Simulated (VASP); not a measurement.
Write the native input for VASP 6.6.1 that does the following.

```
Task                   : relaxation of cell and atoms
Functional             : PBEsol
Potentials or basis    : VASP PAW PBE potentials, release 64 (Cr_pv)
Cutoff                 : 600 eV
k mesh                 : 21 × 21 × 7
Occupations            : gaussian, width 0.1 eV
Spin                   : no spin polarisation
Dipole correction      : no
Further INCAR settings : ALGO = Fast; EDIFF = 1e-06; IBRION = 2; EDIFFG = -0.01; NSW = 65; ISIF = 3
```

The structure of Cr lies in POSCAR:

```
Cr
1.0
    2.4566663936      0.0000000000      0.0000000000
   -1.2283331968      2.1275355055      0.0000000000
    0.0000000000      0.0000000000      6.5927197425
Cr
3
Direct
    0.0000000000      0.0000000000      0.0000000000
    0.3333333333      0.6666666667      0.3333333333
    0.6666666667      0.3333333333      0.6666666667
```

The input as run:

INCAR

```
PREC = Accurate ; ENCUT = 600
EDIFF = 1E-6 ; ISMEAR = 0
SIGMA = 0.1 ; LREAL = False
LASPH = True ; NELM = 60
ALGO = Fast ; ISIF = 3
LWAVE = False ; LCHARG = False
GGA = PS ; IBRION = 2
NSW = 65 ; EDIFFG = -0.01
```

KPOINTS

```
regular mesh
0
Gamma
  21 21 7
```

Potentials or basis: VASP PAW PBE potentials, release 64 (Cr_pv).

Command:

```bash
$ cat potpaw_PBE.64/Cr_pv/POTCAR > POTCAR
$ mpirun -np 1 vasp_std > vasp.out
```

Results of the run:

The relaxed volume is 11.45 Å³/atom. The relaxed cell is a = 2.476 Å, b = 2.476 Å, c = 6.469 Å, α = 90.00°, β = 90.00°, γ = 120.00°, the space group after relaxing (to 0.1 Å) is R-3m (No. 166) and the energy gained by relaxing is 3.7 meV/atom. The ionic steps are 7. The pressure after relaxing is 0.1 GPa. The band gap on the k mesh is zero (bands 18 and 19 overlap by 1.13 eV).

Caveat: the PAW data sets were made with another functional, which shifts forces and pressure a little; the run has no spin polarisation.

Run time: 12 min on 1 thread of Intel(R) Xeon(R) 6975P-C (Granite Rapids), with other jobs on the host, peak memory 0.34 GiB.
